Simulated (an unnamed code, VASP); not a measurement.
# TaN: VASP beside the unnamed code

```
Ta N
1.0
     0.00000    2.13753    2.13753
     2.13753    0.00000    2.13753
     2.13753    2.13753    0.00000
Ta N
1 1
Cartesian
  2.1561 2.1375 2.1375
  -0.2399 0.0000 0.0000
```

Change from the starting cell: mode 4 frozen in at -0.244 Å, equal normal strain along x, y and z -0.0167.

Alike in both runs: task single point; functional LDA; k mesh 18 × 18 × 18; occupations gaussian, width 0.15 eV; no spin polarisation.

|  | VASP | unnamed code |
| --- | --- | --- |
| version | VASP 6.6.1 | unnamed code |
| potentials or method | VASP PAW LDA potentials, release 64 (Ta_sv_GW, N), cutoff 600 eV | scalar-relativistic, plane waves, PAW |
| valence electrons in the cell | 18 | 18 |

```tsv
	VASP	unnamed code	unnamed code less VASP
gap on the k mesh at the Fermi level (eV)	none	none	-
pressure (GPa)	38.4	36.4	-2.00
traceless stress, the component that is largest in VASP (GPa)	31.31	30.74	-0.574
rms of the force components (eV/Å)	2.476	2.428	-0.0472
```

LDA's correlation is that of Perdew and Zunger in VASP and of Perdew and Wang (1992) in the unnamed code. Atom by atom the forces differ by 0.047 eV/Å (rms over components). A gap of «none» marks a metal or a gap that the smearing closes. Both programs put the cell under a high pressure, so it lies far from rest at this level.

Spin-orbit coupling is off throughout.

Run times:

- unnamed code: 15 s of wall time on 1 thread of an AMD EPYC 7R43 (Zen 3), started by `dft run input.yaml --threads 1 --pin off --max-ram 2048MiB --backend cpu --events-out ev --progress --plain --runs-dir out`.

Each run was timed once on a shared host, so it is rough. A run may also have computed things that aren't shown. The unnamed code was a development build.
